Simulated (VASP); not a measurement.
# NiHO2 (P3m1) in VASP: single point with PBEsol

Aim: the single point of NiHO2 with PBEsol.

Everything below comes from runs of VASP 6.6.1. Logs are shortened: lines on timing, memory, paths and dates and some standing lists are left out, and cuts for length are marked.

## Step 1: The cell of the first run

The structure is trigonal, space group P3m1 (No. 156). Conventional cell: a = 2.979 Å, b = 2.979 Å, c = 4.579 Å, α = 90.00°, β = 90.00°, γ = 120.00°. Within 2.7 Å of Ni (site symmetry 3m) lie 6 O at 1.99 to 2.00 Å and 3 H at 2.64 Å. H (site symmetry 3m) has 1 O at 0.98 Å within 1.3 Å. Within 2.7 Å of O (site symmetry 3m) lie 3 Ni at 1.99 Å and 3 H at 2.34 Å and 3 O at 2.64 Å. Within 1.3 Å of O (site symmetry 3m) lie 1 H at 0.98 Å.

## Step 2: Single point, PBEsol, collinear spin, ferromagnetic start

File INCAR:

```
SYSTEM = NiHO2
ALGO = Normal
EDIFF = 1E-6
ENCUT = 600
GGA = PS
GGA_COMPAT = .FALSE.
ISIF = 2
ISMEAR = -1
ISPIN = 2
LASPH = .TRUE.
LCHARG = .TRUE.
LELF = .TRUE.
LMAXMIX = 4
LORBIT = 11
LREAL = .FALSE.
LVHAR = .TRUE.
LWAVE = .FALSE.
MAGMOM = 1.5 0 0 0
NBANDS = 24
NELM = 200
PREC = Accurate
SIGMA = 0.15
```

File KPOINTS:

```
k-points
0
G
  9 9 5
  0 0 0
```

File POSCAR:

```
NiHO2
1.0
    2.9785590000      0.0000000000      0.0000000000
   -1.4892800000      2.5795080000      0.0000000000
    0.0000000000      0.0000000000      4.5792500000
Ni H O
1 1 2
Direct
    0.3333333333      0.6666666667      0.0071010000
    0.6666666667      0.3333333333      0.4435630000
    0.0000000000      0.0000000000      0.7905320000
    0.6666666667      0.3333333333      0.2288340000
```

Potentials or basis: VASP PAW PBE potentials, release 64 (Ni, H, O).

Started as:

```console
$ cat potpaw_PBE.64/Ni/POTCAR potpaw_PBE.64/H/POTCAR potpaw_PBE.64/O/POTCAR > POTCAR
$ mpirun -np 1 vasp_std > vasp.out
```

OUTCAR:

```text
SYSTEM = NiHO2
   EDIFF = 1E-6
   ENCUT = 600
   GGA = PS
   ISIF = 2
   ISMEAR = -1
   ISPIN = 2
   LASPH = .TRUE.
   LORBIT = 11
   LREAL = .FALSE.
   NELM = 200
   PREC = Accurate

 ion  position               nearest neighbor table
   1  0.333  0.667  0.007-   3 1.99   3 1.99   3 1.99   4 2.00   4 2.00   4 2.00
   2  0.667  0.333  0.444-   4 0.98
   3  0.000  0.000  0.791-   1 1.99   1 1.99   1 1.99
   4  0.667  0.333  0.229-   2 0.98   1 2.00   1 2.00   1 2.00

  LATTYP: Found a hexagonal cell.
 ALAT       =     2.9785590000
 C/A-ratio  =     1.5374044966

  Lattice vectors:

 A1 = (   2.9785590000,   0.0000000000,   0.0000000000)
 A2 = (  -1.4892800000,   2.5795080000,   0.0000000000)
 A3 = (   0.0000000000,   0.0000000000,   4.5792500000)

Analysis of symmetry for initial positions (statically):
=====================================================================
 Subroutine PRICEL returns:
 Original cell was already a primitive cell.

 Routine SETGRP: Setting up the symmetry group for a
 hexagonal supercell.

 Subroutine GETGRP returns: Found  6 space group operations
 (whereof  6 operations were pure point group operations)
 out of a pool of 24 trial point group operations.

The static configuration has the point symmetry C_3v.

Analysis of symmetry for dynamics (positions and initial velocities):
=====================================================================
 Subroutine PRICEL returns:
 Original cell was already a primitive cell.

 Routine SETGRP: Setting up the symmetry group for a
 hexagonal supercell.

 Subroutine GETGRP returns: Found  6 space group operations
 (whereof  6 operations were pure point group operations)
 out of a pool of 24 trial point group operations.

The dynamic configuration has the point symmetry C_3v.

Analysis of structural, dynamic, and magnetic symmetry:
=====================================================================
 Subroutine PRICEL returns:
 Original cell was already a primitive cell.

 Routine SETGRP: Setting up the symmetry group for a
 hexagonal supercell.

 Subroutine GETGRP returns: Found  6 space group operations
 (whereof  6 operations were pure point group operations)
 out of a pool of 24 trial point group operations.

The overall configuration has the point symmetry C_3v.

 Subroutine INISYM returns: Found  6 space group operations
 (whereof  6 operations are pure point group operations),
 and found     1 'primitive' translations

----------------------------------------------------------------------------------------

                                     Primitive cell

  volume of cell :      35.1834

  direct lattice vectors                    reciprocal lattice vectors
     2.978559000  0.000000000  0.000000000     0.335732816  0.193835479  0.000000000
    -1.489280000  2.579508000  0.000000000     0.000000000  0.387670827  0.000000000
     0.000000000  0.000000000  4.579250000     0.000000000  0.000000000  0.218376372

  length of vectors
     2.978559000  2.978559457  4.579250000     0.387670887  0.387670827  0.218376372

  position of ions in fractional coordinates (direct lattice)
     0.333333333  0.666666667  0.007101000
     0.666666667  0.333333333  0.443563000
     0.000000000  0.000000000  0.790532000
     0.666666667  0.333333333  0.228834000

  ion indices of the primitive-cell ions
   primitive index   ion index
                 1           1
                 2           2
                 3           3
                 4           4

----------------------------------------------------------------------------------------

 KPOINTS: k-points

Automatic generation of k-mesh.
 Grid dimensions read from file:
 generate k-points for:    9    9    5

 Generating k-lattice:

  Cartesian coordinates                     Fractional coordinates (reciprocal lattice)
     0.037303646  0.021537275  0.000000000     0.111111111 -0.000000000  0.000000000
     0.000000000  0.043074536  0.000000000     0.000000000  0.111111111  0.000000000
     0.000000000  0.000000000  0.043675274     0.000000000  0.000000000  0.200000000

  Length of vectors
     0.043074543  0.043074536  0.043675274

  Shift w.r.t. Gamma in fractional coordinates (k-lattice)
     0.000000000  0.000000000  0.000000000

 Subroutine IBZKPT returns following result:
 ===========================================

 Found     50 irreducible k-points:

 Following reciprocal coordinates:
            Coordinates               Weight
  0.000000  0.000000  0.000000      1.000000
  0.111111  0.000000  0.000000      6.000000
  0.222222  0.000000  0.000000      6.000000
  0.333333 -0.000000  0.000000      6.000000
  0.444444  0.000000  0.000000      6.000000
  0.111111  0.111111  0.000000      6.000000
[... 16 lines left out ...]
  0.222222  0.111111  0.200000     12.000000
 -0.111111  0.333333  0.200000     12.000000
 [... further k-points ...]
   k-points           NKPTS =     50   k-points in BZ     NKDIM =     50   number of bands    NBANDS=     24
   number of dos      NEDOS =    301   number of ions     NIONS =      4
   total plane-waves  NPLWV =  23040
   dimension x,y,z NGX =    24 NGY =   24 NGZ =   40
   dimension x,y,z NGXF=    48 NGYF=   48 NGZF=   80
   ions per type =               1   1   2
   NGX,Y,Z   is equivalent  to a cutoff of  13.40, 13.40, 14.52 a.u.
   NGXF,Y,Z  is equivalent  to a cutoff of  26.79, 26.79, 29.04 a.u.
 SYSTEM =  NiHO2
   PREC   = accura    normal or accurate (medium, high low for compatibility)
   ISTART =      0    job   : 0-new  1-cont  2-samecut
   ICHARG =      2    charge: 1-file 2-atom 10-const
   ISPIN  =      2    spin polarized calculation?
   LNONCOLLINEAR =      F non collinear calculations
   LSORBIT =      F    spin-orbit coupling
   LASPH  =      T    aspherical Exc in radial PAW
   ENCUT  =  600.0 eV  44.10 Ry    6.64 a.u.   5.95  5.95  9.15*2*pi/ulx,y,z
   NELM   =    200;   NELMIN=  2; NELMDL= -5     # of ELM steps
   EDIFF  = 0.1E-05   stopping-criterion for ELM
   LREAL  =      F    real-space projection
   EDIFFG = 0.1E-04   stopping-criterion for IOM
   NSW    =      0    number of steps for IOM
   IBRION =     -1    ionic relax: 0-MD 1-quasi-New 2-CG
   NFREE  =      0    steps in history (QN), initial steepest desc. (CG)
   ISIF   =      2    stress and relaxation
   ISYM   =      2    0-nonsym 1-usesym 2-fastsym
   POTIM  = 0.5000    time-step for ionic-motion
   TEBEG  =    0.0;   TEEND  =   0.0 temperature during run
   PSTRESS=    0.0 pullay stress
   NELECT =      23.0000    total number of electrons
   NUPDOWN=      -1.0000    fix difference up-down
   EMIN   =  10.00;   EMAX   =-10.00  energy-range for DOS
   EFERMI =   0.00;   METHOD = LEGACY
   ISMEAR =    -1;   SIGMA  =   0.15  broadening in eV -4-tet -1-fermi 0-gaus
   EFERMI_NEDOS =   21; number of points for ismear=-14 and -15
   IALGO  =     38    algorithm
   IMIX   =      4    mixing-type and parameters
     AMIX     =   0.40;   BMIX     =  1.00
     AMIX_MAG =   1.60;   BMIX_MAG =  1.00
  volume/ion in A,a.u.               =       8.80        59.36
  Fermi-wavevector in a.u.,A,eV,Ry     =   1.420817  2.684956 27.466385  2.018722
  Thomas-Fermi vector in A             =   2.541693
   LORBIT       =     11    0 simple, 1 ext, 2 COOP (PROOUT), +10 PAW based schemes
   GGA     = PS    functional components
   LHFCALC =     F    Hartree Fock is set to
   AEXX    =    0.0000 exact exchange contribution
   IVDW    =     0    specifies the selected vdW correction
   LEPSILON=     F    determine dielectric tensor
   LRPA    =     F    only Hartree local field effects (RPA)
 spin polarized calculation
  energy-cutoff  :      600.00
  volume of cell :       35.18
 maximum number of plane-waves:      1191
   NGX = 11   NGY = 11   NGZ = 19

 number of electron      23.0000009 magnetization       0.9720778

 Free energy of the ion-electron system (eV)
  ---------------------------------------------------
  ext. energy  EPLUGINS =         0.00000000
  ---------------------------------------------------
  free energy    TOTEN  =       -23.09794930 eV

  energy without entropy =      -22.95907007  energy(sigma->0) =      -23.02850969

 E-fermi :   3.4935     XC(G=0): -11.0224

 val. band max:        3.4780129467   @ k =  -0.2222  -0.4444   0.2000
 cond. band min:       3.5008717321   @ k =   0.2222   0.2222   0.2000
 fundamental gap:      0.0228587854
 Fermi energy:         3.4934889709

 spin component 1

 k-point     1 :       0.0000    0.0000    0.0000
  band No.  band energies     occupation
      1     -17.1195      1.00000
      2     -14.4344      1.00000
      3      -5.2408      1.00000
      4      -1.9210      1.00000
      5      -1.9210      1.00000
      6       0.4908      1.00000
[... 15 lines left out ...]
     22      25.1095      0.00000
     23      25.8308      0.00000

 k-point     2 :       0.1111    0.0000    0.0000
  band No.  band energies     occupation
      1     -17.0366      1.00000
      2     -14.4034      1.00000
      3      -5.1419      1.00000
      4      -1.9652      1.00000
      5      -1.8593      1.00000
      6       0.2955      1.00000
[... 15 lines left out ...]
     22      24.3751      0.00000
     23      25.1122      0.00000

 k-point     3 :       0.2222    0.0000    0.0000
  band No.  band energies     occupation
      1     -16.8221      1.00000
      2     -14.3186      1.00000
      3      -4.8898      1.00000
      4      -2.0243      1.00000
      5      -1.7039      1.00000
      6      -0.8318      1.00000
[... 15 lines left out ...]
     22      23.6563      0.00000
     23      26.1153      0.00000
[... 495 lines left out ...]
 k-point    23 :       0.2222    0.1111    0.2000
  band No.  band energies     occupation
      1     -16.6287      1.00000
      2     -14.2879      1.00000
      3      -4.6674      1.00000
      4      -2.1863      1.00000
      5      -1.6588      1.00000
      6      -1.0510      1.00000
[... 15 lines left out ...]
     22      23.9759      0.00000
     23      26.3779      0.00000

 k-point    24 :      -0.1111    0.3333    0.2000
  band No.  band energies     occupation
      1     -16.6321      1.00000
      2     -14.2796      1.00000
      3      -4.7234      1.00000
      4      -2.1640      1.00000
      5      -1.6634      1.00000
      6      -1.1555      1.00000
[... 15 lines left out ...]
     22      24.8240      0.00000
     23      26.5122      0.00000

 [... further k-points ...]

 spin component 2

 k-point     1 :       0.0000    0.0000    0.0000
  band No.  band energies     occupation
      1     -17.0013      1.00000
      2     -14.2278      1.00000
      3      -5.1031      1.00000
      4      -1.3675      1.00000
      5      -1.3675      1.00000
      6       0.8224      1.00000
[... 15 lines left out ...]
     22      25.1563      0.00000
     23      25.9425      0.00000

 k-point     2 :       0.1111    0.0000    0.0000
  band No.  band energies     occupation
      1     -16.9186      1.00000
      2     -14.1936      1.00000
      3      -5.0014      1.00000
      4      -1.4636      1.00000
      5      -1.3060      1.00000
      6       0.5849      1.00000
[... 15 lines left out ...]
     22      24.4901      0.00000
     23      25.2017      0.00000

 k-point     3 :       0.2222    0.0000    0.0000
  band No.  band energies     occupation
      1     -16.7046      1.00000
      2     -14.1007      1.00000
      3      -4.7404      1.00000
      4      -1.6701      1.00000
      5      -1.1495      1.00000
      6      -0.5312      1.00000
[... 15 lines left out ...]
     22      23.7630      0.00000
     23      26.2022      0.00000
[... 495 lines left out ...]
 k-point    23 :       0.2222    0.1111    0.2000
  band No.  band energies     occupation
      1     -16.5119      1.00000
      2     -14.0637      1.00000
      3      -4.5069      1.00000
      4      -1.9581      1.00000
      5      -1.1251      1.00000
      6      -0.7685      1.00000
[... 15 lines left out ...]
     22      24.0841      0.00000
     23      26.4628      0.00000

 k-point    24 :      -0.1111    0.3333    0.2000
  band No.  band energies     occupation
      1     -16.5151      1.00000
      2     -14.0559      1.00000
      3      -4.5585      1.00000
      4      -1.9051      1.00000
      5      -1.1323      1.00000
      6      -0.9250      1.00000
[... 15 lines left out ...]
     22      24.9226      0.00000
     23      26.6195      0.00000

 [... further k-points ...]

 [bands above 23 left out]

------------------------ aborting loop because EDIFF is reached ----------------------------------------

  FORCE on cell =-STRESS in cart. coord.  units (eV):
  Direction    XX          YY          ZZ          XY          YZ          ZX
  --------------------------------------------------------------------------------------
  -------------------------------------------------------------------------------------
  Total       -2.8608352     -2.8608357     -1.9750312      0.0000006      0.0000000      0.0000000
  in kB     -130.2764703   -130.2764945    -89.9388024      0.0000253      0.0000000      0.0000000
  external PRESSURE =    -116.8305891 kB  Pullay stress =       0.0000000 kB

 VOLUME and BASIS-vectors are now :
 -----------------------------------------------------------------------------
  energy-cutoff  :      600.00
  volume of cell :       35.18
      direct lattice vectors                 reciprocal lattice vectors
     2.978559000  0.000000000  0.000000000     0.335732816  0.193835479  0.000000000
    -1.489280000  2.579508000  0.000000000     0.000000000  0.387670827  0.000000000
     0.000000000  0.000000000  4.579250000     0.000000000  0.000000000  0.218376372

 POSITION                                       TOTAL-FORCE (eV/Angst)
 -----------------------------------------------------------------------------------
     -0.00000      1.71967      0.03252         0.000000      0.000000     -0.378737
      1.48928      0.85984      2.03119         0.000000      0.000000      0.427332
      0.00000      0.00000      3.62004        -0.000000      0.000000      1.066401
      1.48928      0.85984      1.04789         0.000000      0.000000     -1.114997
 -----------------------------------------------------------------------------------
    total drift:                               -0.000000      0.000001     -0.000515

  FREE ENERGIE OF THE ION-ELECTRON SYSTEM (eV)
  ---------------------------------------------------
  free  energy   TOTEN  =       -23.0979492962 eV

  energy  without entropy=      -22.9590700740  energy(sigma->0) =      -23.02850969

 total charge

# of ion       s       p       d       tot
------------------------------------------
    1        0.402   0.547   8.170   9.119
    2        0.581   0.120   0.000   0.701
    3        1.571   3.288   0.000   4.860
    4        1.551   3.520   0.000   5.071
--------------------------------------------------
tot          4.105   7.476   8.170  19.751

 magnetization (x)

# of ion       s       p       d       tot
------------------------------------------
    1       -0.002   0.001   0.737   0.736
    2        0.004   0.001   0.000   0.005
    3        0.009   0.105   0.000   0.114
    4        0.016   0.050   0.000   0.066
--------------------------------------------------
tot          0.027   0.158   0.737   0.922
```

Wall time 82 s (1 thread of Intel Xeon (Emerald Rapids), shared host); peak memory 0.23 GiB.

Results:

| Item | Value |
| --- | --- |
| Free energy | -23.0979 eV |
| Pressure | -11.7 GPa |
| Largest force | 1.115 eV/Å |
| Band gap on the k mesh | zero (filled and empty bands overlap) |
| Net moment | 0.97 μB per cell |
| Site moments | Ni +0.74; H +0.01; O +0.11, +0.07 μB |
| Valence electrons inside the program's atomic spheres | Ni 9.12; H 0.70; O 4.86, 5.07 |

Forces on the atoms (eV/Å):
```
Ni   0.000  0.000 -0.379
H    0.000  0.000  0.427
O    0.000  0.000  1.066
O    0.000  0.000 -1.115
```

Caveat: the cell stands under tension; the PAW data sets were made with another functional, which shifts forces and pressure a little; a cell with one magnetic atom can't hold antiferromagnetic order, which such compounds often take; semilocal functionals often make such compounds metallic where correlation or magnetic order opens a gap, which also shifts bond lengths. With open d or f shells a metallic result of PBEsol can be an artefact of self-interaction; +U or a hybrid may open a gap.

The gap in the log of VASP goes by the Fermi energy; the results here count the filled bands.